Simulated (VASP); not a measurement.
A run of VASP 6.6.1 is set up as follows.

The input INCAR:

```
  PREC = Accurate
  ENCUT = 520
  EDIFF = 1E-7
  ISMEAR = 0
  SIGMA = 0.15
  LREAL = False
  LASPH = True
  NELM = 80
  ALGO = Fast
  ISIF = 2
  LWAVE = False
  LCHARG = False
  NBANDS = 18
```

The input KPOINTS:

```
Automatic mesh
0
Gamma
  20 20 12
```

Contents of POSCAR:

```
Cu
1.0
   -1.4273957350      1.4273957350      1.3410790631
    1.4273957350     -1.4273957350      1.3410790631
    2.8547914700      2.8547914700      0.0000000000
Cu
2
Direct
    0.0630078636     -0.1440619961      0.0000000000
    0.4369921364      0.6440619961      0.5000000000
```

Potentials or basis: VASP PAW LDA potentials, release 64 (Cu).

Run with:

```console
$ cat potpaw_LDA.64/Cu/POTCAR > POTCAR
$ mpirun -np 1 vasp_std > vasp.out
```

Task: Estimate the band gap on the k mesh.

Result: Zero (bands 11 and 12 overlap by 6.10 eV).

Task: Predict the pressure.

Result: 4.1 GPa.

Task: What does it give for the largest force?

Result: 0.530 eV/Å.

Forces in eV/Å, atoms in the order of the input:
```
Cu   0.356 -0.356  0.163
Cu  -0.356  0.356 -0.163
```

Caveat: the cell differs from its parent crystal (atoms displaced along several vibrational modes); the stress differs along the axes, from -7 to 10 GPa.

Cost: the LDA single point behind this (2 atoms in its input) took 13 min on one MPI rank of Intel Xeon 8259CL. The host was shared with other jobs, which can slow a run.
